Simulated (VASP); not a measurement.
# YH3O3 (P6_3/m) in VASP: single point with r2SCAN

Aim: the single point of YH3O3 with r2SCAN.

Program: VASP 6.6.1. These are calculated values, not measurements. Logs are shortened: lines on timing, memory, paths and dates and some standing lists are left out, and cuts for length are marked.

## 1. The cell of the first run

Symmetry: P6_3/m, No. 176, hexagonal system. Conventional cell: a = 6.235 Å, b = 6.235 Å, c = 3.529 Å, α = 90.00°, β = 90.00°, γ = 120.00°. Within 1.3 Å of O (site symmetry m) lie 1 H at 0.97 Å. Within 1.3 Å of H (site symmetry m) lie 1 O at 0.97 Å. Y (site symmetry -6) has 9 O at 2.40 to 2.43 Å and 12 H at 2.83 to 3.23 Å within 3.3 Å.

## 2. Single point, r2SCAN

POSCAR reads:

```
YH3O3
1.0
    6.2351860000      0.0000000000      0.0000000000
   -3.1175930000      5.3998340000      0.0000000000
    0.0000000000      0.0000000000      3.5293880000
O H Y
6 6 2
Direct
    0.3958000000      0.3116000000      0.2500000000
    0.0842000000      0.3958000000      0.7500000000
    0.6884000000      0.0842000000      0.2500000000
    0.6042000000      0.6884000000      0.7500000000
    0.9158000000      0.6042000000      0.2500000000
    0.3116000000      0.9158000000      0.7500000000
    0.2584560000      0.1436560000      0.2500000000
    0.1148000000      0.2584560000      0.7500000000
    0.8563440000      0.1148000000      0.2500000000
    0.7415440000      0.8563440000      0.7500000000
    0.8852000000      0.7415440000      0.2500000000
    0.1436560000      0.8852000000      0.7500000000
    0.3333300000      0.6666700000      0.2500000000
    0.6666600000      0.3333300000      0.7500000000
```

INCAR.step1 reads:

```
  ALGO = Normal
  EDIFF = 1E-4
  ENCUT = 520
  GGA = PE
  ISMEAR = -1
  LASPH = True
  LCHARG = False
  LREAL = False
  LWAVE = True
  NBANDS = 45
  NELM = 80
  PREC = Accurate
  SIGMA = 0.1
```

INCAR.step2 reads:

```
  ALGO = Normal
  EDIFF = 1E-6
  ENCUT = 520
  ISIF = 2
  ISMEAR = -1
  ISTART = 1
  LASPH = True
  LCHARG = True
  LELF = True
  LMIXTAU = True
  LREAL = False
  LVHAR = True
  LWAVE = False
  METAGGA = R2SCAN
  NBANDS = 45
  NELM = 80
  PREC = Accurate
  SIGMA = 0.1
```

KPOINTS reads:

```
k-points
0
Gamma
  5 5 7
```

Potentials or basis: VASP PAW PBE potentials, release 64 (O, H, Y_sv).

Launch:

```bash
$ cat potpaw_PBE.64/O/POTCAR potpaw_PBE.64/H/POTCAR potpaw_PBE.64/Y_sv/POTCAR > POTCAR
$ cp INCAR.step1 INCAR
$ mpirun -np 1 vasp_std > vasp.out
$ cp INCAR.step2 INCAR
$ mpirun -np 1 vasp_std > vasp.out
```

OUTCAR:

```text
EDIFF = 1E-6
   ENCUT = 520
   ISIF = 2
   ISMEAR = -1
   ISTART = 1
   LASPH = True
   LREAL = False
   METAGGA = R2SCAN
   NELM = 80
   PREC = Accurate

 ion  position               nearest neighbor table
   1  0.396  0.312  0.250-   7 0.97  14 2.40  14 2.40  13 2.43
   2  0.084  0.396  0.750-   8 0.97  13 2.40  13 2.40  14 2.43
   3  0.688  0.084  0.250-   9 0.97  14 2.40  14 2.40  13 2.43
   4  0.604  0.688  0.750-  10 0.97  13 2.40  13 2.40  14 2.43
   5  0.916  0.604  0.250-  11 0.97  14 2.40  14 2.40  13 2.43
   6  0.312  0.916  0.750-  12 0.97  13 2.40  13 2.40  14 2.43
   7  0.258  0.144  0.250-   1 0.97
   8  0.115  0.258  0.750-   2 0.97
   9  0.856  0.115  0.250-   3 0.97
  10  0.742  0.856  0.750-   4 0.97
  11  0.885  0.742  0.250-   5 0.97
  12  0.144  0.885  0.750-   6 0.97
  13  0.333  0.667  0.250-   6 2.40   6 2.40   2 2.40   2 2.40   4 2.40   4 2.40   5 2.43   3 2.43
                             1 2.43  14 4.01  14 4.01  14 4.01  14 4.01  14 4.01  14 4.01
  14  0.667  0.333  0.750-   1 2.40   1 2.40   3 2.40   3 2.40   5 2.40   5 2.40   6 2.43   4 2.43
                             2 2.43  13 4.01  13 4.01  13 4.01  13 4.01  13 4.01  13 4.01

  LATTYP: Found a hexagonal cell.
 ALAT       =     6.2351860000
 C/A-ratio  =     0.5660437395

  Lattice vectors:

 A1 = (   6.2351860000,   0.0000000000,   0.0000000000)
 A2 = (  -3.1175930000,   5.3998340000,   0.0000000000)
 A3 = (   0.0000000000,   0.0000000000,   3.5293880000)

Analysis of symmetry for initial positions (statically):
=====================================================================
 Subroutine PRICEL returns:
 Original cell was already a primitive cell.

 Routine SETGRP: Setting up the symmetry group for a
 hexagonal supercell.

 Subroutine GETGRP returns: Found  2 space group operations
 (whereof  1 operations were pure point group operations)
 out of a pool of 24 trial point group operations.

The static configuration has the point symmetry C_1 .
 The point group associated with its full space group is C_1h.

Analysis of symmetry for dynamics (positions and initial velocities):
=====================================================================
 Subroutine PRICEL returns:
 Original cell was already a primitive cell.

 Routine SETGRP: Setting up the symmetry group for a
 hexagonal supercell.

 Subroutine GETGRP returns: Found  2 space group operations
 (whereof  1 operations were pure point group operations)
 out of a pool of 24 trial point group operations.

The dynamic configuration has the point symmetry C_1 .
 The point group associated with its full space group is C_1h.

 Subroutine INISYM returns: Found  2 space group operations
 (whereof  1 operations are pure point group operations),
 and found     1 'primitive' translations

----------------------------------------------------------------------------------------

                                     Primitive cell

  volume of cell :     118.8309

  direct lattice vectors                    reciprocal lattice vectors
     6.235186000  0.000000000  0.000000000     0.160380139  0.092595439  0.000000000
    -3.117593000  5.399834000  0.000000000     0.000000000  0.185190878  0.000000000
     0.000000000  0.000000000  3.529388000     0.000000000  0.000000000  0.283335241

  length of vectors
     6.235186000  6.235189920  3.529388000     0.185190995  0.185190878  0.283335241

  position of ions in fractional coordinates (direct lattice)
     0.395800000  0.311600000  0.250000000
     0.084200000  0.395800000  0.750000000
     0.688400000  0.084200000  0.250000000
     0.604200000  0.688400000  0.750000000
     0.915800000  0.604200000  0.250000000
     0.311600000  0.915800000  0.750000000
     0.258456000  0.143656000  0.250000000
     0.114800000  0.258456000  0.750000000
     0.856344000  0.114800000  0.250000000
     0.741544000  0.856344000  0.750000000
     0.885200000  0.741544000  0.250000000
     0.143656000  0.885200000  0.750000000
     0.333330000  0.666670000  0.250000000
     0.666660000  0.333330000  0.750000000

  ion indices of the primitive-cell ions
   primitive index   ion index
                 1           1
                 2           2
                 3           3
                 4           4
                 5           5
                 6           6
                 7           7
                 8           8
                 9           9
                10          10
                11          11
                12          12
                13          13
                14          14

----------------------------------------------------------------------------------------

 KPOINTS: k-points

Automatic generation of k-mesh.
 Grid dimensions read from file:
 generate k-points for:    5    5    7

 Generating k-lattice:

  Cartesian coordinates                     Fractional coordinates (reciprocal lattice)
     0.032076028  0.018519088  0.000000000     0.200000000  0.000000000  0.000000000
     0.000000000  0.037038176  0.000000000     0.000000000  0.200000000  0.000000000
     0.000000000  0.000000000  0.040476463     0.000000000  0.000000000  0.142857143

  Length of vectors
     0.037038199  0.037038176  0.040476463

  Shift w.r.t. Gamma in fractional coordinates (k-lattice)
     0.000000000  0.000000000  0.000000000

 Subroutine IBZKPT returns following result:
 ===========================================

 Found     52 irreducible k-points:

 Following reciprocal coordinates:
            Coordinates               Weight
  0.000000  0.000000  0.000000      1.000000
  0.200000  0.000000  0.000000      2.000000
  0.000000  0.200000  0.000000      2.000000
 -0.200000  0.200000  0.000000      2.000000
  0.400000  0.000000  0.000000      2.000000
  0.000000  0.400000  0.000000      2.000000
[... 16 lines left out ...]
 -0.400000  0.200000  0.142857      4.000000
  0.400000  0.200000  0.142857      4.000000
 [... further k-points ...]
   k-points           NKPTS =     52   k-points in BZ     NKDIM =     52   number of bands    NBANDS=     45
   number of dos      NEDOS =    301   number of ions     NIONS =     14
   total plane-waves  NPLWV =  64512
   dimension x,y,z NGX =    48 NGY =   48 NGZ =   28
   dimension x,y,z NGXF=    96 NGYF=   96 NGZF=   56
   ions per type =               6   6   2
   NGX,Y,Z   is equivalent  to a cutoff of  12.80, 12.80, 13.19 a.u.
   NGXF,Y,Z  is equivalent  to a cutoff of  25.60, 25.60, 26.38 a.u.
 SYSTEM =  unknown system
   PREC   = accura    normal or accurate (medium, high low for compatibility)
   ISTART =      1    job   : 0-new  1-cont  2-samecut
   ICHARG =      0    charge: 1-file 2-atom 10-const
   ISPIN  =      1    spin polarized calculation?
   LNONCOLLINEAR =      F non collinear calculations
   LSORBIT =      F    spin-orbit coupling
   LASPH  =      T    aspherical Exc in radial PAW
   ENCUT  =  520.0 eV  38.22 Ry    6.18 a.u.  11.59 11.59  6.56*2*pi/ulx,y,z
   NELM   =     80;   NELMIN=  2; NELMDL=  0     # of ELM steps
   EDIFF  = 0.1E-05   stopping-criterion for ELM
   LREAL  =      F    real-space projection
[... 7 lines left out ...]
   TEBEG  =    0.0;   TEEND  =   0.0 temperature during run
   PSTRESS=    0.0 pullay stress
   NELECT =      64.0000    total number of electrons
   NUPDOWN=      -1.0000    fix difference up-down
   EMIN   =  10.00;   EMAX   =-10.00  energy-range for DOS
   EFERMI =   0.00;   METHOD = LEGACY
   ISMEAR =    -1;   SIGMA  =   0.10  broadening in eV -4-tet -1-fermi 0-gaus
   EFERMI_NEDOS =   21; number of points for ismear=-14 and -15
   IALGO  =     38    algorithm
   IMIX   =      4    mixing-type and parameters
     AMIX     =   0.40;   BMIX     =  1.00
     AMIX_MAG =   1.60;   BMIX_MAG =  1.00
  volume/ion in A,a.u.               =       8.49        57.28
  Fermi-wavevector in a.u.,A,eV,Ry     =   1.331962  2.517043 24.138396  1.774122
  Thomas-Fermi vector in A             =   2.460933
   LORBIT       =      0    0 simple, 1 ext, 2 COOP (PROOUT), +10 PAW based schemes
   METAGGA = R2SCAN    functional components
   LHFCALC =     F    Hartree Fock is set to
   AEXX    =    0.0000 exact exchange contribution
   IVDW    =     0    specifies the selected vdW correction
   LEPSILON=     F    determine dielectric tensor
   LRPA    =     F    only Hartree local field effects (RPA)
 non-spin polarized calculation
  energy-cutoff  :      520.00
  volume of cell :      118.83
 maximum number of plane-waves:      3247
 NGX is ok and might be reduce to    48
   NGX = 23   NGY = 23   NGZ = 13

 number of electron      64.0000003 magnetization

 Free energy of the ion-electron system (eV)
  ---------------------------------------------------
  ext. energy  EPLUGINS =         0.00000000
  ---------------------------------------------------
  free energy    TOTEN  =      -126.57386556 eV

  energy without entropy =     -126.57386556  energy(sigma->0) =     -126.57386556

 E-fermi :   3.0181     XC(G=0): -10.9060

 val. band max:        1.0520525757   @ k =   0.0000   0.0000   0.0000
 cond. band min:       4.8014356494   @ k =   0.0000   0.0000   0.0000
 fundamental gap:      3.7493830737
 Fermi energy:         3.0181237620

 k-point     1 :       0.0000    0.0000    0.0000
  band No.  band energies     occupation
      1     -39.8721      2.00000
      2     -39.8454      2.00000
      3     -19.9839      2.00000
      4     -19.9839      2.00000
      5     -19.5520      2.00000
      6     -19.5520      2.00000
[... 36 lines left out ...]
     43      10.4869      0.00000
     44      11.1918      0.00000

 k-point     2 :       0.2000    0.0000    0.0000
  band No.  band energies     occupation
      1     -39.8699      2.00000
      2     -39.8477      2.00000
      3     -20.0566      2.00000
      4     -20.0271      2.00000
      5     -19.6029      2.00000
      6     -19.4617      2.00000
[... 36 lines left out ...]
     43      10.6421      0.00000
     44      10.6437      0.00000

 k-point     3 :       0.0000    0.2000    0.0000
  band No.  band energies     occupation
      1     -39.8699      2.00000
      2     -39.8477      2.00000
      3     -20.0565      2.00000
      4     -20.0271      2.00000
      5     -19.6029      2.00000
      6     -19.4617      2.00000
[... 36 lines left out ...]
     43      10.6421      0.00000
     44      10.6437      0.00000

 k-point     4 :      -0.2000    0.2000    0.0000
  band No.  band energies     occupation
      1     -39.8699      2.00000
      2     -39.8477      2.00000
      3     -20.0566      2.00000
      4     -20.0271      2.00000
      5     -19.6030      2.00000
      6     -19.4617      2.00000
[... 882 lines left out ...]
     43      10.3822      0.00000
     44      10.9610      0.00000

 k-point    23 :      -0.4000    0.2000    0.1429
  band No.  band energies     occupation
      1     -39.8587      2.00000
      2     -39.8457      2.00000
      3     -20.0945      2.00000
      4     -19.9564      2.00000
      5     -19.7276      2.00000
      6     -19.3221      2.00000
[... 36 lines left out ...]
     43      10.3822      0.00000
     44      10.9610      0.00000

 k-point    24 :       0.4000    0.2000    0.1429
  band No.  band energies     occupation
      1     -39.8547      2.00000
      2     -39.8497      2.00000
      3     -20.1518      2.00000
      4     -19.9465      2.00000
      5     -19.7802      2.00000
      6     -19.2921      2.00000
[... 36 lines left out ...]
     43      10.2547      0.00000
     44      10.6166      0.00000

 [... further k-points ...]

 [bands above 44 left out]

------------------------ aborting loop because EDIFF is reached ----------------------------------------

  FORCE on cell =-STRESS in cart. coord.  units (eV):
  Direction    XX          YY          ZZ          XY          YZ          ZX
  --------------------------------------------------------------------------------------
  -------------------------------------------------------------------------------------
  Total        0.6197415      0.6197458      1.6765457     -0.0000922      0.0000000      0.0000000
  in kB        8.3558747      8.3559330     22.6045963     -0.0012437      0.0000000      0.0000000
  external PRESSURE =      13.1054680 kB  Pullay stress =       0.0000000 kB

 VOLUME and BASIS-vectors are now :
 -----------------------------------------------------------------------------
  energy-cutoff  :      520.00
  volume of cell :      118.83
      direct lattice vectors                 reciprocal lattice vectors
     6.235186000  0.000000000  0.000000000     0.160380139  0.092595439  0.000000000
    -3.117593000  5.399834000  0.000000000     0.000000000  0.185190878  0.000000000
     0.000000000  0.000000000  3.529388000     0.000000000  0.000000000  0.283335241

 POSITION                                       TOTAL-FORCE (eV/Angst)
 -----------------------------------------------------------------------------------
      1.49644      1.68259      0.88235        -0.213640     -0.112178      0.000000
     -0.70894      2.13725      2.64704        -0.009968     -0.240856      0.000000
      4.02980      0.45467      0.88235         0.203789     -0.128885      0.000000
      1.62115      3.71725      2.64704         0.213372      0.111886      0.000000
      3.82653      3.26258      0.88235         0.009662      0.241053      0.000000
     -0.91221      4.94517      2.64704        -0.203787      0.128981      0.000000
      1.16366      0.77572      0.88235         0.256874      0.058202      0.000000
     -0.08996      1.39562      2.64704         0.078233      0.251465      0.000000
      4.98156      0.61990      0.88235        -0.178887      0.193435      0.000000
      1.95393      4.62412      2.64704        -0.256865     -0.057968      0.000000
      3.20755      4.00421      0.88235        -0.078119     -0.251633      0.000000
     -1.86397      4.77993      2.64704         0.178576     -0.193501      0.000000
     -0.00003      3.59991      0.88235         0.000359     -0.000313      0.000000
      3.11756      1.79993      2.64704         0.000403      0.000313      0.000000
 -----------------------------------------------------------------------------------
    total drift:                                0.000001      0.000000      0.000000

  FREE ENERGIE OF THE ION-ELECTRON SYSTEM (eV)
  ---------------------------------------------------
  free  energy   TOTEN  =      -126.5738655633 eV

  energy  without entropy=     -126.5738655621  energy(sigma->0) =     -126.57386556
```

It took 15 min on 1 thread of Intel Xeon Platinum 8124M at 3.00GHz (Skylake/Cascade Lake), shared host; peak memory 0.43 GiB.

Results:

| Item | Value |
| --- | --- |
| Free energy | -126.5739 eV |
| Pressure | 1.3 GPa |
| Largest force | 0.263 eV/Å |
| Band gap on the k mesh | 3.75 eV |

Forces in eV/Å, atoms in the order of the input:
```
O   -0.214 -0.112  0.000
O   -0.010 -0.241  0.000
O    0.204 -0.129  0.000
O    0.213  0.112  0.000
O    0.010  0.241  0.000
O   -0.204  0.129  0.000
H    0.257  0.058  0.000
H    0.078  0.251  0.000
H   -0.179  0.193  0.000
H   -0.257 -0.058  0.000
H   -0.078 -0.252  0.000
H    0.179 -0.194  0.000
Y    0.000  0.000  0.000
Y    0.000  0.000  0.000
```

Stress tensor (GPa, compression positive):
```
0.84 0.00 0.00
0.00 0.84 0.00
0.00 0.00 2.26
```

Caveat: the PAW data sets were made with another functional, which shifts forces and pressure a little.
